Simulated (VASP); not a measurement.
# AlAs in VASP: further runs

AlAs is run at these levels: PBE+D3(BJ); tasks: single point.

Program: VASP 6.6.1. These are calculated values, not measurements. Logs are shortened: lines on timing, memory, paths and dates and some standing lists are left out, and cuts for length are marked.

**1. The cell of the first run**

The cell holds a slab with vacuum, 4 atoms: a = 4.038 Å, b = 4.038 Å, c = 18.417 Å, α = 90.00°, β = 90.00°, γ = 120.00°.

**2. Single point, PBE+D3(BJ)**

File INCAR:

```
PREC = Accurate
ENCUT = 400
EDIFF = 1E-6
ISMEAR = 0
SIGMA = 0.05
LREAL = F
LASPH = T
NELM = 120
ALGO = Normal
ISIF = 2
LWAVE = F
LCHARG = F
LDIPOL = T
IDIPOL = 3
DIPOL = 0.5 0.5 0.358
GGA = PE
IVDW = 12
NBANDS = 16
GGA_COMPAT = F
NELMDL = -8
```

File KPOINTS:

```
Automatic mesh
0
Gamma
  9 9 1
```

File POSCAR:

```
AlAs
1.0
    4.0381638309      0.0000000000      0.0000000000
   -2.0190819154      3.4971524622      0.0000000000
    0.0000000000      0.0000000000     18.4172773539
Al As
2 2
Direct
    0.3333333333      0.6666666667      0.2692384212
    0.0000000000      1.0000000000      0.4716917266
    0.6666666667      0.3333333333      0.2443357894
    0.3333333333      0.6666666667      0.4467890948
```

Potentials or basis: VASP PAW PBE potentials, release 64 (Al, As).

The run is started by

```bash
cat potpaw_PBE.64/Al/POTCAR potpaw_PBE.64/As/POTCAR > POTCAR
mpirun -np 1 vasp_std > vasp.out
```

OUTCAR:

```text
PREC = Accurate
   ENCUT = 400
   EDIFF = 1E-6
   ISMEAR = 0
   LREAL = F
   LASPH = T
   NELM = 120
   ISIF = 2
   GGA = PE
   IVDW = 12
   NELMDL = -8
 IVDW          = 12

 ion  position               nearest neighbor table
   1  0.333  0.667  0.269-   3 2.38   3 2.38   3 2.38
   2  0.000  0.000  0.472-   4 2.38   4 2.38   4 2.38
   3  0.667  0.333  0.244-   1 2.38   1 2.38   1 2.38
   4  0.333  0.667  0.447-   2 2.38   2 2.38   2 2.38

  LATTYP: Found a hexagonal cell.
 ALAT       =     4.0381638309
 C/A-ratio  =     4.5608048918

  Lattice vectors:

 A1 = (   4.0381638309,   0.0000000000,   0.0000000000)
 A2 = (  -2.0190819154,   3.4971524622,   0.0000000000)
 A3 = (   0.0000000000,   0.0000000000,  18.4172773539)

Analysis of symmetry for initial positions (statically):
=====================================================================
 Subroutine PRICEL returns:
 Original cell was already a primitive cell.

 Routine SETGRP: Setting up the symmetry group for a
 hexagonal supercell.

 Subroutine GETGRP returns: Found  6 space group operations
 (whereof  6 operations were pure point group operations)
 out of a pool of 24 trial point group operations.

The static configuration has the point symmetry C_3v.

Analysis of symmetry for dynamics (positions and initial velocities):
=====================================================================
 Subroutine PRICEL returns:
 Original cell was already a primitive cell.

 Routine SETGRP: Setting up the symmetry group for a
 hexagonal supercell.

 Subroutine GETGRP returns: Found  6 space group operations
 (whereof  6 operations were pure point group operations)
 out of a pool of 24 trial point group operations.

The dynamic configuration has the point symmetry C_3v.

 Subroutine INISYM returns: Found  6 space group operations
 (whereof  6 operations are pure point group operations),
 and found     1 'primitive' translations

----------------------------------------------------------------------------------------

                                     Primitive cell

  volume of cell :     260.0902

  direct lattice vectors                    reciprocal lattice vectors
     4.038163831  0.000000000  0.000000000     0.247637303  0.142973464  0.000000000
    -2.019081915  3.497152462  0.000000000     0.000000000  0.285946927  0.000000000
     0.000000000  0.000000000 18.417277354     0.000000000  0.000000000  0.054296842

  length of vectors
     4.038163831  4.038163831 18.417277354     0.285946927  0.285946927  0.054296842

  position of ions in fractional coordinates (direct lattice)
     0.333333333  0.666666667  0.269238421
     0.000000000  0.000000000  0.471691727
     0.666666667  0.333333333  0.244335789
     0.333333333  0.666666667  0.446789095

  ion indices of the primitive-cell ions
   primitive index   ion index
                 1           1
                 2           2
                 3           3
                 4           4

----------------------------------------------------------------------------------------

 KPOINTS: Automatic mesh

Automatic generation of k-mesh.
 Grid dimensions read from file:
 generate k-points for:    9    9    1

 Generating k-lattice:

  Cartesian coordinates                     Fractional coordinates (reciprocal lattice)
     0.027515256  0.015885940  0.000000000     0.111111111  0.000000000  0.000000000
     0.000000000  0.031771881  0.000000000     0.000000000  0.111111111  0.000000000
     0.000000000  0.000000000  0.054296842     0.000000000  0.000000000  1.000000000

  Length of vectors
     0.031771881  0.031771881  0.054296842

  Shift w.r.t. Gamma in fractional coordinates (k-lattice)
     0.000000000  0.000000000  0.000000000

 Subroutine IBZKPT returns following result:
 ===========================================

 Found     12 irreducible k-points:

 Following reciprocal coordinates:
            Coordinates               Weight
  0.000000  0.000000  0.000000      1.000000
  0.111111 -0.000000  0.000000      6.000000
  0.222222 -0.000000  0.000000      6.000000
  0.333333  0.000000  0.000000      6.000000
  0.444444 -0.000000  0.000000      6.000000
  0.111111  0.111111  0.000000      6.000000
  0.222222  0.111111  0.000000     12.000000
  0.333333  0.111111  0.000000     12.000000
  0.444444  0.111111  0.000000      6.000000
  0.222222  0.222222  0.000000      6.000000
  0.333333  0.222222  0.000000     12.000000
  0.333333  0.333333  0.000000      2.000000
   k-points           NKPTS =     12   k-points in BZ     NKDIM =     12   number of bands    NBANDS=     16
   number of dos      NEDOS =    301   number of ions     NIONS =      4
   total plane-waves  NPLWV =  94080
   dimension x,y,z NGX =    28 NGY =   28 NGZ =  120
   dimension x,y,z NGXF=    56 NGYF=   56 NGZF=  240
   ions per type =               2   2
   NGX,Y,Z   is equivalent  to a cutoff of  11.53, 11.53, 10.83 a.u.
   NGXF,Y,Z  is equivalent  to a cutoff of  23.05, 23.05, 21.66 a.u.
 SYSTEM =  unknown system
   PREC   = accura    normal or accurate (medium, high low for compatibility)
   ISTART =      0    job   : 0-new  1-cont  2-samecut
   ICHARG =      2    charge: 1-file 2-atom 10-const
   ISPIN  =      1    spin polarized calculation?
   LNONCOLLINEAR =      F non collinear calculations
   LSORBIT =      F    spin-orbit coupling
   LASPH  =      T    aspherical Exc in radial PAW
   ENCUT  =  400.0 eV  29.40 Ry    5.42 a.u.   6.59  6.59 30.03*2*pi/ulx,y,z
   NELM   =    120;   NELMIN=  2; NELMDL= -8     # of ELM steps
   EDIFF  = 0.1E-05   stopping-criterion for ELM
   LREAL  =      F    real-space projection
   EDIFFG = 0.1E-04   stopping-criterion for IOM
   NSW    =      0    number of steps for IOM
   IBRION =     -1    ionic relax: 0-MD 1-quasi-New 2-CG
   NFREE  =      0    steps in history (QN), initial steepest desc. (CG)
   ISIF   =      2    stress and relaxation
   ISYM   =      2    0-nonsym 1-usesym 2-fastsym
   POTIM  = 0.5000    time-step for ionic-motion
   TEBEG  =    0.0;   TEEND  =   0.0 temperature during run
   PSTRESS=    0.0 pullay stress
   NELECT =      16.0000    total number of electrons
   NUPDOWN=      -1.0000    fix difference up-down
   EMIN   =  10.00;   EMAX   =-10.00  energy-range for DOS
   EFERMI =   0.00;   METHOD = LEGACY
   ISMEAR =     0;   SIGMA  =   0.05  broadening in eV -4-tet -1-fermi 0-gaus
   EFERMI_NEDOS =   21; number of points for ismear=-14 and -15
   IALGO  =     38    algorithm
   IMIX   =      4    mixing-type and parameters
     AMIX     =   0.40;   BMIX     =  1.00
     AMIX_MAG =   1.60;   BMIX_MAG =  1.00
  volume/ion in A,a.u.               =      65.02       438.79
  Fermi-wavevector in a.u.,A,eV,Ry     =   0.646259  1.221253  5.682489  0.417651
  Thomas-Fermi vector in A             =   1.714184
   LORBIT       =      0    0 simple, 1 ext, 2 COOP (PROOUT), +10 PAW based schemes
   GGA     = PE    functional components
   LHFCALC =     F    Hartree Fock is set to
   AEXX    =    0.0000 exact exchange contribution
   IVDW    =    12    specifies the selected vdW correction
   LEPSILON=     F    determine dielectric tensor
   LRPA    =     F    only Hartree local field effects (RPA)
 non-spin polarized calculation
 Gauss-broadening in eV      SIGMA  =   0.05
  energy-cutoff  :      400.00
  volume of cell :      260.09
 maximum number of plane-waves:      4789
 NGX is ok and might be reduce to    28
   NGX = 13   NGY = 13   NGZ = 61

 number of electron      16.0000000 magnetization

 dipolmoment           0.000000      0.000000     -0.156209 electrons x Angstroem

 Free energy of the ion-electron system (eV)
  ---------------------------------------------------
  ext. energy  EPLUGINS =         0.00000000
  ---------------------------------------------------
  free energy    TOTEN  =       -16.93287221 eV

  energy without entropy =      -16.93287221  energy(sigma->0) =      -16.93287221

 E-fermi :  -1.2973     XC(G=0):  -4.0071

 val. band max:       -1.5651696382   @ k =   0.3333   0.3333   0.0000
 cond. band min:      -0.7473037350   @ k =   0.0000   0.0000   0.0000
 fundamental gap:      0.8178659032
 Fermi energy:        -1.2973380984

 k-point     1 :       0.0000    0.0000    0.0000
  band No.  band energies     occupation
      1     -13.6677      2.00000
      2     -12.3685      2.00000
      3      -5.3183      2.00000
      4      -3.2898      2.00000
      5      -3.2898      2.00000
      6      -3.1325      2.00000
[... 8 lines left out ...]
     15       3.2136      0.00000
     16       3.2136      0.00000

 k-point     2 :       0.1111   -0.0000    0.0000
  band No.  band energies     occupation
      1     -13.5690      2.00000
      2     -12.2696      2.00000
      3      -5.2516      2.00000
      4      -4.2258      2.00000
      5      -3.4620      2.00000
      6      -3.0756      2.00000
[... 8 lines left out ...]
     15       3.1094      0.00000
     16       3.6353      0.00000

 k-point     3 :       0.2222   -0.0000    0.0000
  band No.  band energies     occupation
      1     -13.2921      2.00000
      2     -11.9922      2.00000
      3      -5.8047      2.00000
      4      -4.9845      2.00000
      5      -4.1695      2.00000
      6      -3.8288      2.00000
[... 8 lines left out ...]
     15       3.5703      0.00000
     16       3.9342      0.00000

 k-point     4 :       0.3333    0.0000    0.0000
  band No.  band energies     occupation
      1     -12.9110      2.00000
      2     -11.6112      2.00000
      3      -6.9985      2.00000
      4      -5.8415      2.00000
      5      -4.1685      2.00000
      6      -4.0753      2.00000
[... 8 lines left out ...]
     15       4.6098      0.00000
     16       4.6319      0.00000

 k-point     5 :       0.4444   -0.0000    0.0000
  band No.  band energies     occupation
      1     -12.6001      2.00000
      2     -11.3018      2.00000
      3      -7.7450      2.00000
      4      -6.5701      2.00000
      5      -4.3607      2.00000
      6      -3.5876      2.00000
[... 8 lines left out ...]
     15       4.7071      0.00000
     16       5.0284      0.00000

 k-point     6 :       0.1111    0.1111    0.0000
  band No.  band energies     occupation
      1     -13.3807      2.00000
      2     -12.0809      2.00000
      3      -5.4546      2.00000
      4      -4.8858      2.00000
      5      -3.9268      2.00000
      6      -3.7930      2.00000
[... 8 lines left out ...]
     15       3.4978      0.00000
     16       3.6199      0.00000

 k-point     7 :       0.2222    0.1111    0.0000
  band No.  band energies     occupation
      1     -13.0472      2.00000
      2     -11.7472      2.00000
      3      -6.5112      2.00000
      4      -5.4079      2.00000
      5      -4.3856      2.00000
      6      -4.1800      2.00000
[... 8 lines left out ...]
     15       3.7859      0.00000
     16       4.2201      0.00000

 k-point     8 :       0.3333    0.1111    0.0000
  band No.  band energies     occupation
      1     -12.6852      2.00000
      2     -11.3859      2.00000
      3      -7.4317      2.00000
      4      -6.2616      2.00000
      5      -4.7477      2.00000
      6      -3.7505      2.00000
[... 8 lines left out ...]
     15       4.4989      0.00000
     16       4.9379      0.00000

 k-point     9 :       0.4444    0.1111    0.0000
  band No.  band energies     occupation
      1     -12.5142      2.00000
      2     -11.2160      2.00000
      3      -7.7984      2.00000
      4      -6.6248      2.00000
      5      -4.8772      2.00000
      6      -3.6603      2.00000
[... 8 lines left out ...]
     15       4.5075      0.00000
     16       5.2439      0.00000

 k-point    10 :       0.2222    0.2222    0.0000
  band No.  band energies     occupation
      1     -12.7206      2.00000
      2     -11.4208      2.00000
      3      -7.1875      2.00000
      4      -6.0318      2.00000
      5      -5.1274      2.00000
      6      -3.9020      2.00000
[... 8 lines left out ...]
     15       3.7461      0.00000
     16       3.9862      0.00000

 k-point    11 :       0.3333    0.2222    0.0000
  band No.  band energies     occupation
      1     -12.4664      2.00000
      2     -11.1672      2.00000
      3      -7.6320      2.00000
      4      -6.4623      2.00000
      5      -5.5778      2.00000
      6      -4.3543      2.00000
[... 8 lines left out ...]
     15       4.3684      0.00000
     16       4.7419      0.00000

 k-point    12 :       0.3333    0.3333    0.0000
  band No.  band energies     occupation
      1     -12.3738      2.00000
      2     -11.0745      2.00000
      3      -7.6584      2.00000
      4      -6.4873      2.00000
      5      -5.9541      2.00000
      6      -4.7332      2.00000
[... 8 lines left out ...]
     15       4.6315      0.00000
     16       4.8089      0.00000

------------------------ aborting loop because EDIFF is reached ----------------------------------------

 vacuum level on the upper side and lower side of the slab       (xc-potential included)        -0.984         0.888

 Edisp (eV)   -0.77604

 E8    (eV) :    -0.3515

  FORCE on cell =-STRESS in cart. coord.  units (eV):
  Direction    XX          YY          ZZ          XY          YZ          ZX
  --------------------------------------------------------------------------------------
  -------------------------------------------------------------------------------------
  Total       0.43244     0.43244    -1.06136     0.00000     0.00000    -0.00000
  in kB       2.66389     2.66389    -6.53807     0.00000     0.00000    -0.00000
  external pressure =       -0.40 kB  Pullay stress =        0.00 kB

 VOLUME and BASIS-vectors are now :
 -----------------------------------------------------------------------------
  energy-cutoff  :      400.00
  volume of cell :      260.09
      direct lattice vectors                 reciprocal lattice vectors
     4.038163831  0.000000000  0.000000000     0.247637303  0.142973464  0.000000000
    -2.019081915  3.497152462  0.000000000     0.000000000  0.285946927  0.000000000
     0.000000000  0.000000000 18.417277354     0.000000000  0.000000000  0.054296842

 POSITION                                       TOTAL-FORCE (eV/Angst)
 -----------------------------------------------------------------------------------
     -0.00000      2.33143      4.95864         0.000000     -0.000000      0.415970
      0.00000      0.00000      8.68728         0.000000      0.000000     -0.014441
      2.01908      1.16572      4.50000         0.000000      0.000000     -0.085655
     -0.00000      2.33143      8.22864        -0.000000     -0.000000     -0.315873
 -----------------------------------------------------------------------------------
    total drift:                                0.000000     -0.000000     -0.000292

  FREE ENERGIE OF THE ION-ELECTRON SYSTEM (eV)
  ---------------------------------------------------
  free  energy   TOTEN  =       -17.7089072786 eV

  energy  without entropy=      -17.7089072786  energy(sigma->0) =      -17.70890728

 vacuum level on the upper side and lower side of the slab         2.116         4.113
```

Run time: 29 s. Hardware: 1 thread of Intel Xeon 6975P-C (Granite Rapids), shared host; peak memory 0.29 GiB.

Results:

- Free energy: -17.7089 eV
- Largest force: 0.416 eV/Å
- Band gap on the k mesh: 0.82 eV (least direct gap 0.94 eV)
- Dispersion energy per atom: -0.194 eV

Forces in eV/Å, atoms in the order of the input:
```
Al   0.000  0.000  0.416
Al   0.000  0.000 -0.014
As   0.000  0.000 -0.086
As   0.000  0.000 -0.316
```

Levels at points of the mesh, in eV from the valence-band top:
```csv
k point,band 5,band 6,band 7,band 8,band 9,band 10,band 11,band 12
"(0.00, 0.00, 0.00)",-1.72,-1.57,-0.46,-0.46,0.82,1.84,2.76,3.62
```

**3. Single point, PBE+D3(BJ)**

File INCAR:

```
SYSTEM = AlAs
  PREC = Accurate
  ENCUT = 400
  EDIFF = 1E-6
  ISMEAR = 0
  SIGMA = 0.05
  LREAL = .FALSE.
  LASPH = .TRUE.
  NELM = 120
  ALGO = Normal
  ISIF = 2
  LWAVE = .FALSE.
  LCHARG = .FALSE.
  LDIPOL = .TRUE.
  IDIPOL = 3
  DIPOL = 0.5 0.5 0.372
  GGA = PE
  IVDW = 12
  NBANDS = 16
  GGA_COMPAT = .FALSE.
  NELMDL = -8
```

File KPOINTS:

```
regular mesh
0
G
  9 9 1
  0 0 0
```

File POSCAR:

```
AlAs
1.0
    4.0381638309      0.0000000000      0.0000000000
   -2.0190819154      3.4971524622      0.0000000000
    0.0000000000      0.0000000000     18.4172773539
Al As
2 2
Direct
    0.3333333333      0.6666666667      0.2692384212
    0.0000000000      1.0000000000      0.4999260845
    0.6666666667      0.3333333333      0.2443357894
    0.3333333333      0.6666666667      0.4750234526
```

Potentials or basis: VASP PAW PBE potentials, release 64 (Al, As).

The run is started by

```bash
cat potpaw_PBE.64/Al/POTCAR potpaw_PBE.64/As/POTCAR > POTCAR
mpirun -np 1 vasp_std > vasp.out
```

It took 29 s on 1 thread of Intel Xeon 6975P-C (Granite Rapids), shared host; peak memory 0.3 GiB.

It converged, with:

```yaml
Free_energy: -17.5526 eV
Largest_force: 0.242 eV/Å
Band_gap_on_the_k_mesh: 0.80 eV (least direct gap 1.06 eV)
Dispersion_energy_per_atom: -0.177 eV
```

Forces on the atoms (eV/Å):
```
Al   0.000  0.000  0.242
Al   0.000  0.000 -0.056
As   0.000  0.000  0.012
As   0.000  0.000 -0.197
```

Levels at points of the mesh, in eV from the valence-band top:
| k point | band 5 | band 6 | band 7 | band 8 | band 9 | band 10 | band 11 | band 12 |
| --- | --- | --- | --- | --- | --- | --- | --- | --- |
| (0.00, 0.00, 0.00) | -1.60 | -1.60 | -0.50 | -0.50 | 0.80 | 1.87 | 2.73 | 3.72 |
